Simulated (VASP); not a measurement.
# Te2Mo in VASP: further runs, part 2 of 2

VASP 6.6.1. Earlier steps stand in the parts before.

**3. Single point, r2SCAN+U**

The input, POSCAR:

```
Te2Mo
1.0
    3.5624185427      0.0000000000      0.0000000000
   -1.7812092714      3.0851449569      0.0000000000
    0.0000000000      0.0000000000     31.5632657400
Te Mo
6 3
Direct
    0.0000000000      0.0000000000      0.0567620800
    0.3333333333      0.6666666667      0.2889862200
    0.3333333333      0.6666666667      0.8244042500
    0.3333333333      0.6666666667      0.1755957500
    0.3333333333      0.6666666667      0.7110137800
    0.0000000000      0.0000000000      0.9432379200
    0.3333333333      0.6666666667      0.0000000000
    0.0000000000      0.0000000000      0.2323060100
    0.0000000000      0.0000000000      0.7676939900
```

The input, INCAR.step1:

```
SYSTEM = Te2Mo
PREC = Accurate
ENCUT = 520
ISMEAR = -1
SIGMA = 0.05
LREAL = .False.
LASPH = .True.
NELM = 150
LMAXMIX = 4
LDAU = .True.
LDAUTYPE = 2
LDAUL = -1 2
LDAUU = 0 2
LDAUJ = 0 0
NBANDS = 49
GGA = PE
ALGO = Normal
EDIFF = 1E-4
LWAVE = .True.
LCHARG = .False.
```

The input, INCAR.step2:

```
SYSTEM = Te2Mo
PREC = Accurate
ENCUT = 520
EDIFF = 1E-7
ISMEAR = -1
SIGMA = 0.05
LREAL = .False.
LASPH = .True.
NELM = 150
ALGO = Normal
ISIF = 2
LWAVE = .False.
LCHARG = .False.
LMAXMIX = 4
LDAU = .True.
LDAUTYPE = 2
LDAUL = -1 2
LDAUU = 0 2
LDAUJ = 0 0
LDAUPRINT = 1
METAGGA = R2SCAN
LMIXTAU = .True.
NBANDS = 49
ISTART = 1
```

The input, KPOINTS:

```
regular mesh
0
Gamma
  7 7 1
  0 0 0
```

Potentials or basis: VASP PAW PBE potentials, release 64 (Te, Mo_sv).

Run with:

```
> cat potpaw_PBE.64/Te/POTCAR potpaw_PBE.64/Mo_sv/POTCAR > POTCAR
> cp INCAR.step1 INCAR
> mpirun -np 1 vasp_std > vasp.out
> cp INCAR.step2 INCAR
> mpirun -np 1 vasp_std > vasp.out
```

OUTCAR:

```text
SYSTEM = Te2Mo
   PREC = Accurate
   ENCUT = 520
   EDIFF = 1E-7
   ISMEAR = -1
   LREAL = .False.
   LASPH = .True.
   NELM = 150
   ISIF = 2
   METAGGA = R2SCAN
   ISTART = 1

 ion  position               nearest neighbor table
   1  0.000  0.000  0.057-   7 2.73   7 2.73   7 2.73   6 3.58
   2  0.333  0.667  0.289-   8 2.73   8 2.73   8 2.73   4 3.58
   3  0.333  0.667  0.824-   9 2.73   9 2.73   9 2.73   5 3.58
   4  0.333  0.667  0.176-   8 2.73   8 2.73   8 2.73   2 3.58
   5  0.333  0.667  0.711-   9 2.73   9 2.73   9 2.73   3 3.58
   6  0.000  0.000  0.943-   7 2.73   7 2.73   7 2.73   1 3.58
[... 718 lines left out ...]
  in kB        4.5442244      4.5442244      6.1269038     -0.0000000      0.0000000      0.0000000
  external PRESSURE =       5.0717842 kB  Pullay stress =       0.0000000 kB

 VOLUME and BASIS-vectors are now :
 -----------------------------------------------------------------------------
  energy-cutoff  :      520.00
  volume of cell :      346.90
      direct lattice vectors                 reciprocal lattice vectors
     3.562418543  0.000000000  0.000000000     0.280708173  0.162066939  0.000000000
    -1.781209271  3.085144957  0.000000000     0.000000000  0.324133878  0.000000000
     0.000000000  0.000000000 31.563265740     0.000000000  0.000000000  0.031682400

 POSITION                                       TOTAL-FORCE (eV/Angst)
 -----------------------------------------------------------------------------------
      0.00000      0.00000      1.79160         0.000000      0.000000      0.099434
     -0.00000      2.05676      9.12135        -0.000000      0.000000      0.120431
     -0.00000      2.05676     26.02089         0.000000      0.000000      0.126869
     -0.00000      2.05676      5.54238         0.000000      0.000000     -0.126869
     -0.00000      2.05676     22.44192        -0.000000      0.000000     -0.120431
      0.00000      0.00000     29.77167         0.000000      0.000000     -0.099434
     -0.00000      2.05676      0.00000        -0.000000      0.000000      0.000000
      0.00000      0.00000      7.33234         0.000000     -0.000000      0.015236
      0.00000      0.00000     24.23093         0.000000     -0.000000     -0.015236
 -----------------------------------------------------------------------------------
    total drift:                               -0.000001      0.000000     -0.000000

  FREE ENERGIE OF THE ION-ELECTRON SYSTEM (eV)
  ---------------------------------------------------
  free  energy   TOTEN  =      -226.2606819877 eV

  energy  without entropy=     -226.2606806572  energy(sigma->0) =     -226.26068132
```

OUTCAR.step1:

```text
SYSTEM = Te2Mo
   PREC = Accurate
   ENCUT = 520
   ISMEAR = -1
   LREAL = .False.
   LASPH = .True.
[... 650 lines left out ...]
     -0.00000      2.05676      0.00000        -0.000000      0.000000     -0.000000
      0.00000      0.00000      7.33234         0.000000     -0.000000      0.013164
      0.00000      0.00000     24.23093        -0.000000     -0.000000     -0.013164
 -----------------------------------------------------------------------------------
    total drift:                                0.000001     -0.000000     -0.000000

  FREE ENERGIE OF THE ION-ELECTRON SYSTEM (eV)
  ---------------------------------------------------
  free  energy   TOTEN  =       -46.8840720502 eV

  energy  without entropy=      -46.8840683904  energy(sigma->0) =      -46.88407022
```

OSZICAR.step1:

```text
N       E                     dE             d eps       ncg     rms          rms(c)
DAV:   1     0.575549982547E+03    0.57555E+03   -0.39370E+04  1000   0.135E+03
DAV:   2    -0.680114953088E+01   -0.58235E+03   -0.56377E+03   969   0.299E+02
DAV:   3    -0.472916602303E+02   -0.40491E+02   -0.39409E+02   976   0.655E+01
DAV:   4    -0.490706719880E+02   -0.17790E+01   -0.17590E+01  1112   0.127E+01
DAV:   5    -0.491284035872E+02   -0.57732E-01   -0.57601E-01  1142   0.239E+00    0.256E+01
DAV:   6    -0.478537872185E+02    0.12746E+01   -0.13867E+01   903   0.164E+01    0.119E+01
DAV:   7    -0.475927719097E+02    0.26102E+00   -0.10231E+01   835   0.134E+01    0.812E+00
DAV:   8    -0.469102073881E+02    0.68256E+00   -0.18244E+00   928   0.581E+00    0.341E+00
DAV:   9    -0.469067997941E+02    0.34076E-02   -0.61026E-01   973   0.300E+00    0.155E+00
DAV:  10    -0.468841635685E+02    0.22636E-01   -0.94652E-02   952   0.148E+00    0.454E-01
DAV:  11    -0.468844608915E+02   -0.29732E-03   -0.59633E-03  1015   0.299E-01    0.181E-01
DAV:  12    -0.468843222619E+02    0.13863E-03   -0.49226E-04   856   0.811E-02    0.112E-01
DAV:  13    -0.468841685496E+02    0.15371E-03   -0.14664E-04   672   0.560E-02    0.734E-02
DAV:  14    -0.468840720502E+02    0.96499E-04   -0.18069E-04   680   0.526E-02
   1 F= -.46884072E+02 E0= -.46884070E+02  d E =-.365974E-05
```

Run time: 34 min. Hardware: 1 thread of Oxide Virtual Turin-like, shared host; peak memory 0.51 GiB.

What came out:

| Quantity | Value |
| --- | --- |
| Free energy | -226.2607 eV |
| Largest force | 0.127 eV/Å |
| Band gap on the k mesh | 1.24 eV (least direct gap 1.39 eV) |

Forces in eV/Å, atoms in the order of the input:
```
Te   0.000  0.000  0.099
Te   0.000  0.000  0.120
Te   0.000  0.000  0.127
Te   0.000  0.000 -0.127
Te   0.000  0.000 -0.120
Te   0.000  0.000 -0.099
Mo   0.000  0.000  0.000
Mo   0.000  0.000  0.015
Mo   0.000  0.000 -0.015
```

Eigenvalues of the final occupation matrices:
| site | spin | trace | eigenvalues |
| --- | --- | --- | --- |
| site 7 d | 1 | 1.97 | 0.39 0.39 0.39 0.40 0.40 |
| site 7 d | 2 | 1.97 | 0.39 0.39 0.39 0.40 0.40 |
| site 8 d | 1 | 1.97 | 0.39 0.39 0.39 0.40 0.40 |
| site 8 d | 2 | 1.97 | 0.39 0.39 0.39 0.40 0.40 |
| site 9 d | 1 | 1.97 | 0.39 0.39 0.39 0.40 0.40 |
| site 9 d | 2 | 1.97 | 0.39 0.39 0.39 0.40 0.40 |

Caveat: there is no dipole correction, which matters where the two faces differ; the PAW data sets were made with another functional, which shifts forces and pressure a little; spin-orbit coupling is left out, which moves the levels of the heavy elements; the U is typed as a test and isn't derived for this compound.
